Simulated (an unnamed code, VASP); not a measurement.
InP: VASP beside the unnamed code

```
In P
1.0
    -0.12209    2.94985    2.94985
     2.94985   -0.12209    2.94985
     2.94985    2.94985   -0.12209
In P
1 1
Direct
  0.99689 0.99689 0.99689
  0.25311 0.25311 0.25311
```

Change from the starting cell: epitaxial_111 strain +4.0%.

Alike in both runs: task single point; functional r2SCAN; k mesh 8 × 8 × 8; no spin polarisation.

|  | VASP | unnamed code |
| --- | --- | --- |
| version | VASP 6.6.1 | unnamed code |
| potentials or method | VASP PAW PBE potentials, release 64 (In_d, P) | plane waves, PAW |
| plane-wave cutoff (eV) | 520 | 500 |
| occupations | gaussian, width 0.01 eV | fixed |
| valence electrons in the cell | 18 | 18 |

```csv
,VASP,unnamed code,unnamed code less VASP
gap on the k mesh at the Fermi level (eV),0.48,0.49,+0.003
pressure (GPa),-3.5,-3.4,+0.11
"traceless stress, the component that is largest in VASP (GPa)",1.70,1.70,-0.008
```

VASP's potentials were made for PBE, not for r2SCAN.

How long it took:

|  | VASP | unnamed code |
| --- | --- | --- |
| wall time | not given | 4.6 s |
| run on | 1 core | 2 threads |
| processor | Intel Xeon 8259CL | AMD EPYC 7R13 (Zen 3) |
| launch command | `mpirun -np 1 vasp_std > vasp.out` | `dft run input.yaml --threads 2 --pin off --max-ram 29491MiB --backend cpu --events-out ev --progress --plain --runs-dir out` |

Each run was timed once on a shared host, so it is rough. A time includes anything else that the run computed. The unnamed code was a development build.
